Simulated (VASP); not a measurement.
Input of a VASP 6.6.1 run:

INCAR

```
SYSTEM = Ir4C
PREC = Accurate
ENCUT = 520
EDIFF = 1E-6
ISMEAR = 0
SIGMA = 0.1
LREAL = .False.
LASPH = .True.
NELM = 100
ALGO = Normal
ISIF = 2
LWAVE = .False.
LCHARG = .False.
LDIPOL = .True.
IDIPOL = 3
DIPOL = 0.5 0.5 0.342
GGA = PE
IBRION = 2
NSW = 36
EDIFFG = -0.025
```

The input KPOINTS:

```
Automatic mesh
0
Gamma
  10 7 1
  0 0 0
```

POSCAR

```
Ir4C
1.0
    2.7367600872      0.0000000000      0.0000000000
    0.0000000000      3.8703632323      0.0000000000
    0.0000000000      0.0000000000     19.4599433759
Ir C
4 1
Selective dynamics
Direct
    0.5000000000      0.5000000000      0.2055504439  F F F
    0.0000000000      0.0000000000      0.2758682253  F F F
    0.5000000000      0.5000000000      0.3454282604  F F F
    0.0000000000      0.0000000000      0.4090424737  F F F
    0.5000000000      0.0000000000      0.4718920617  F F T
```

Potentials or basis: VASP PAW PBE potentials, release 64 (Ir, C).

The run is started by

```sh
$ cat potpaw_PBE.64/Ir/POTCAR potpaw_PBE.64/C/POTCAR > POTCAR
$ mpirun -np 1 vasp_std > vasp.out
```

Question: Predict the energy gained by relaxing.

Answer: 12.3 meV/atom.

Question: Estimate the band gap on the k mesh.

Answer: Zero (bands 20 and 21 overlap by 0.71 eV).

Final structure:
```
CELL_PARAMETERS angstrom
2.73676 0.00000 0.00000
0.00000 3.87036 0.00000
0.00000 0.00000 19.45994
ATOMIC_POSITIONS crystal
Ir 0.50000 0.50000 0.20555
Ir 0.00000 0.00000 0.27587
Ir 0.50000 0.50000 0.34543
Ir 0.00000 0.00000 0.40904
C 0.50000 0.00000 0.47591
```

Caveat: spin-orbit coupling is left out, which moves the levels of the heavy elements.

The PBE relaxation behind this (5 atoms in its input) needed 15 min of wall time on one MPI rank of Intel Xeon (Emerald Rapids). The host was shared with other jobs, which can slow a run.
